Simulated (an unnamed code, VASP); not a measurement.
One calculation of TeF, two programs

```xyz
2
Lattice="3.2619 0.0000 0.0000 0.0000 3.2619 0.0000 0.0000 0.0000 3.2619" Properties=species:S:1:pos:R:3 pbc="T T T"
Te    1.6310    1.6310    1.6310
F     0.0000    0.0000    0.0000
```

Change from the starting cell: species swapped into the ZnAu type (Pm-3m, No. 221).

Alike in both runs: task relaxation of cell and atoms; functional PBE; k mesh 18 × 18 × 18; occupations gaussian, width 0.1 eV; no spin polarisation.

```csv
,VASP,unnamed code
version,VASP 6.6.1,unnamed code
potentials or method,"VASP PAW PBE potentials, release 64 (Te, F)","scalar-relativistic, plane waves, PAW"
plane-wave cutoff (eV),600,420
valence electrons in the cell,13,23
```

|  | VASP | unnamed code | unnamed code less VASP |
| --- | --- | --- | --- |
| gap on the k mesh at the Fermi level, each at its own relaxed structure (eV) | none | none | - |
| relaxed volume (Å³/atom) | 17.29 | 17.39 | +0.105 |
| relaxed length of the cell vector where the two differ most in proportion (Å) | 3.258 | 3.264 | +0.0066 |

A gap of «none» marks a metal or a gap that the smearing closes. VASP's potentials hold 13 valence electrons a cell and the unnamed code's 23, so a difference there can come from the potentials and not from the codes.

Spin-orbit coupling is off throughout.

Run times:

|  | VASP | unnamed code |
| --- | --- | --- |
| wall time | not given | 25 s |
| run on | 1 core | 1 thread |
| processor | Intel Xeon Platinum 8488C (Sapphire Rapids) | Arm Neoverse V2 |
| launch command | `mpirun -np 1 vasp_std > vasp.out` | `dft run input.yaml --threads 1 --pin off --max-ram 2560MiB --backend cpu --events-out ev --progress --plain --runs-dir out` |

Each time is that of a single run on a host shared with other jobs, which can slow it. The unnamed code's time covers its whole relaxation, of 4 steps. The unnamed code was a development build. These times show the scale of the cost.
